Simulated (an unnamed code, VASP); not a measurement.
**CoO: VASP beside the unnamed code**

```xyz
4
Lattice="4.3282 2.1641 2.1641 2.1641 4.3282 2.1641 2.1641 2.1641 4.3282" Properties=species:S:1:pos:R:3 pbc="T T T"
Co    0.0000    0.0000    0.0000
Co    4.3282    4.3282    4.3282
O     2.1641    2.1641    2.1641
O     6.4923    6.4923    6.4923
```

Alike in both runs: task single point; functional PBE; k mesh 7 × 7 × 7; occupations gaussian, width 0.0304 eV; collinear spin; Hubbard terms Co d U = 1.77 eV.

```csv
,VASP,unnamed code
version,VASP 6.6.1,unnamed code
potentials or method,"VASP PAW PBE potentials, release 64 (Co, O), cutoff 600 eV",PAW plane waves
valence electrons in the cell,30,46
```

VASP gave:

```
pressure (GPa)                                                : -9.7
traceless stress, the component that is largest in VASP (GPa) : 0.03
net moment per atom (μB)                                      : 1.50
size of the moment on the site where the two differ most (μB) : 2.69
```

Estimate the unnamed code's values.

pressure (GPa): -2.3; traceless stress, the component that is largest in VASP (GPa): -0.37; net moment per atom (μB): 1.50; size of the moment on the site where the two differ most (μB): 2.58.

Site moments also hang on the region over which each program counts them. The programs project onto different local orbitals, so the same U acts differently, and such runs can settle in different states. VASP's potentials hold 30 valence electrons a cell and the unnamed code's 46, so a difference there can come from the potentials and not from the codes.
